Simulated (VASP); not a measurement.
H, 2 atoms in the cell. The structure is tetragonal, space group I4/mmm (No. 139). The conventional cell has a = 3.360 Å, b = 3.360 Å, c = 4.089 Å, α = 90.00°, β = 90.00°, γ = 90.00°. Within 1.0 Å of H (site symmetry 4mm) lie 1 H at 0.74 Å. 

- Program: VASP 6.6.1
- Task: single point
- Functional: PBE
- Potentials or basis: VASP PAW PBE potentials, release 64 (H)
- Cutoff: 520 eV
- k mesh: 11 × 11 × 11
- Occupations: fermi-dirac, width 0.05 eV
- Spin: no spin polarisation
- Dipole correction: no
- Further INCAR settings: ALGO = Normal; EDIFF = 1e-07; NBANDS = 8

Potentials or basis: VASP PAW PBE potentials, release 64 (H).

Run with:

```console
$ cat potpaw_PBE.64/H/POTCAR > POTCAR
$ mpirun -np 1 vasp_std > vasp.out
```

Hardware: 1 thread of Intel(R) Xeon(R) 6975P-C (Granite Rapids) (shared host).

Estimate the wall time of this run.

It took 13 s on 1 thread of Intel(R) Xeon(R) 6975P-C (Granite Rapids) (shared host), peak memory 0.12 GiB. Counts: scf iterations 14, k points 126.
